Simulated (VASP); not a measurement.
Input of a VASP 6.6.1 run:

File INCAR:

```
PREC = Accurate
ENCUT = 450
EDIFF = 1E-7
ISMEAR = 0
SIGMA = 0.05
LREAL = False
LASPH = True
NELM = 120
ALGO = Normal
ISIF = 2
LWAVE = False
LCHARG = False
GGA = CA
IBRION = 2
NSW = 80
EDIFFG = -0.03
GGA_COMPAT = False
NELMIN = 4
NELMDL = -8
```

Contents of KPOINTS:

```
Automatic mesh
0
Gamma
  2 2 1
```

Contents of POSCAR:

```
HPt4Se8Cl
1.0
    7.5000000000      0.0000000000      0.0000000000
   -3.7500000000      6.4951910000      0.0000000000
    0.0000000000      0.0000000000     14.9000000000
Pt Se Cl H
4 8 1 1
Direct
    0.0000000000      0.0000000000      0.1644295300
   -0.0000000200      0.4999999600      0.1644295300
    0.5000000000      0.0000000000      0.1644295300
    0.4999999800      0.4999999600      0.1644295300
    0.3333333300      0.1666666500      0.2617449700
    0.1666666500      0.3333333100      0.0671140900
    0.3333333100      0.6666666200      0.2617449700
    0.1666666400      0.8333332700      0.0671140900
    0.8333333300      0.1666666500      0.2617449700
    0.6666666500      0.3333333100      0.0671140900
    0.8333333100      0.6666666200      0.2617449700
    0.6666666400      0.8333332700      0.0671140900
    0.8333333300      0.1666666500      0.4140939600
    1.1666666500      0.3333333100      0.2409396000
```

Potentials or basis: VASP PAW LDA potentials, release 64 (Pt, Se, Cl, H).

The run is started by

```bash
$ cat potpaw_LDA.64/Pt/POTCAR potpaw_LDA.64/Se/POTCAR potpaw_LDA.64/Cl/POTCAR potpaw_LDA.64/H/POTCAR > POTCAR
$ mpirun -np 1 vasp_std > vasp.out
```

(1) Estimate the band gap on the k mesh.

(2) What does it give for the energy gained by relaxing?

Answers

(1) 0.17 eV (least direct gap 0.32 eV).

(2) 166.7 meV/atom.

Caveat: the k points lie up to 0.48 Å⁻¹ apart; spin-orbit coupling is left out, which moves the levels of the heavy elements.

The LDA relaxation behind this (14 atoms in its input) took 98 min of wall time on one MPI rank of Intel Xeon 8259CL. The host was shared, so the time is rough.
